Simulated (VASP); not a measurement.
A run of VASP 6.6.1:

INCAR

```
PREC = Accurate
ENCUT = 600
EDIFF = 1E-7
ISMEAR = 0
SIGMA = 0.02
LREAL = False
LASPH = True
NELM = 120
ALGO = Normal
ISIF = 3
LWAVE = False
LCHARG = False
GGA = PE
IBRION = 2
NSW = 100
EDIFFG = -0.002
GGA_COMPAT = False
NELMIN = 4
```

Contents of KPOINTS:

```
Automatic mesh
0
Gamma
  10 10 10
```

File POSCAR:

```
AlN
1.0
    0.0000000000      2.1900000000      2.1900000000
    2.1900000000      0.0000000000      2.1900000000
    2.1900000000      2.1900000000      0.0000000000
Al N
1 1
Direct
    0.0000000000      0.0000000000      0.0000000000
    0.2500000000      0.2500000000      0.2500000000
```

Potentials or basis: VASP PAW PBE potentials, release 64 (Al, N).

Launch:

```console
$ cat potpaw_PBE.64/Al/POTCAR potpaw_PBE.64/N/POTCAR > POTCAR
$ mpirun -np 1 vasp_std > vasp.out
```

Hardware: 1 thread of Intel Xeon 8481C, on a shared host.

Q: Estimate the wall time of this run.

A: Wall time 23 s on 1 thread of Intel Xeon 8481C, with other jobs on the host, peak memory 0.16 GiB. Counts: scf iterations 28, k points 47, ion steps 3.
